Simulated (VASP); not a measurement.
Set up this calculation in VASP 6.6.1, as the native input.

| Property | Result |
| --- | --- |
| Task | single point |
| Functional | PBEsol |
| Dispersion | D3(BJ) |
| Potentials or basis | VASP PAW PBE potentials, release 64 (Ir) |
| Cutoff | 500 eV |
| k mesh | 7 × 7 × 6 |
| Occupations | gaussian, width 0.15 eV |
| Spin | no spin polarisation |
| Dipole correction | no |
| Further INCAR settings | ALGO = Normal; EDIFF = 1e-06; NBANDS = 10 |

The structure of Ir lies in POSCAR:

```
Ir
1.0
    3.1063002900      0.0000000000      0.0000000000
    0.0000000000      3.1063002900      0.0000000000
    0.0000000000      0.0000000000      3.6341420000
Ir
1
Direct
    0.0000000000      0.0000000000      0.5000000000
```

The input as run:

INCAR

```
ALGO = Normal
EDIFF = 1E-6
ENCUT = 500
GGA = PS
GGA_COMPAT = F
ISIF = 2
ISMEAR = 0
IVDW = 12
LASPH = T
LCHARG = F
LREAL = F
LWAVE = F
NBANDS = 10
NELM = 120
PREC = Accurate
SIGMA = 0.15
```

KPOINTS

```
k-points
0
Gamma
  7 7 6
```

Potentials or basis: VASP PAW PBE potentials, release 64 (Ir).

Run with:

```bash
$ cat potpaw_PBE.64/Ir/POTCAR > POTCAR
$ mpirun -np 1 vasp_std > vasp.out
```

It gave:

```
Pressure                   : -29.0 GPa
Dispersion energy per atom : -0.352 eV
```

Caveat: three body term missing; the PAW data sets were made with another functional, which shifts forces and pressure a little; pairwise dispersion overbinds metals, which lowers pressure and volume.

It took 13 s on 1 thread of Intel Xeon 8259CL, with other jobs on the host, peak memory 0.16 GiB.
